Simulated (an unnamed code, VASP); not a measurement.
**Two plane-wave programs on Al16Co16O**

```
Al Co O
1.0
     0.00000    5.70309    5.70309
     5.70309    0.00000    5.70309
     5.70309    5.70309    0.00000
Al Co O
16 16 1
Direct
  0.99968 0.00175 0.00037
  0.25026 0.24699 0.25933
  0.99707 0.01207 0.49360
  0.25187 0.25358 0.74818
  0.00360 0.50184 0.99646
  0.25275 0.75643 0.23792
  0.99701 0.50021 0.49349
  0.25184 0.75143 0.74821
  0.50656 0.99066 0.00304
  0.75178 0.24965 0.24828
  0.50371 0.00173 0.49634
  0.76213 0.24704 0.74731
  0.50646 0.50269 0.00298
  0.75176 0.75367 0.24829
  0.50134 0.50182 0.49870
  0.74073 0.75652 0.74979
  0.12972 0.12912 0.12089
  0.37369 0.37956 0.37521
  0.12889 0.12436 0.62565
  0.41160 0.33966 0.91027
  0.12959 0.62366 0.12167
  0.37383 0.87570 0.37432
  0.08979 0.66147 0.58845
  0.37440 0.87885 0.87116
  0.63160 0.12189 0.12813
  0.87439 0.37886 0.37116
  0.62484 0.12841 0.62636
  0.87917 0.37968 0.87033
  0.62890 0.62435 0.12566
  0.87192 0.88157 0.36845
  0.62573 0.62379 0.62622
  0.87838 0.87487 0.87046
  0.25669 0.50711 0.74337
```

Alike in both runs: functional PBE; k mesh 2 × 2 × 2; occupations methfessel-paxton of order 1, width 0.1 eV; no spin polarisation.

The unnamed code relaxed the structure, and its values are those at the end. VASP's run is a single point on that final structure, the one shown.

|  | VASP | unnamed code |
| --- | --- | --- |
| version | VASP 6.6.1 | unnamed code |
| potentials or method | VASP PAW PBE potentials, release 64 (Al, Co, O) | plane-wave PAW DFT |
| plane-wave cutoff (eV) | 520 | 420 |
| valence electrons in the cell | 198 | 326 |

|  | VASP | unnamed code | unnamed code less VASP |
| --- | --- | --- | --- |
| rms of the force components (eV/Å) | 0.008 | 0.002 | -0.0058 |

With one functional, cell and mesh, what is left measures potentials, basis and numerics. VASP's potentials hold 198 valence electrons a cell and the unnamed code's 326, so a difference there can come from the potentials and not from the codes.

The k mesh is coarse, so the values compare programs but aren't converged.

How long it took:

|  | unnamed code | VASP |
| --- | --- | --- |
| wall time | 41 s | not given |
| run on | 2 threads | 1 core |
| processor | AMD EPYC 7R13 (Zen 3) | Intel Xeon Platinum 8488C (Sapphire Rapids) |
| GPUs | 1 NVIDIA H100 GPU | none |
| launch command | not recorded | `mpirun -np 1 vasp_std > vasp.out` |

Each time is that of a single run on a host shared with other jobs, which can slow it. The unnamed code's time covers its whole relaxation, of 7 steps. The unnamed code was a development build.
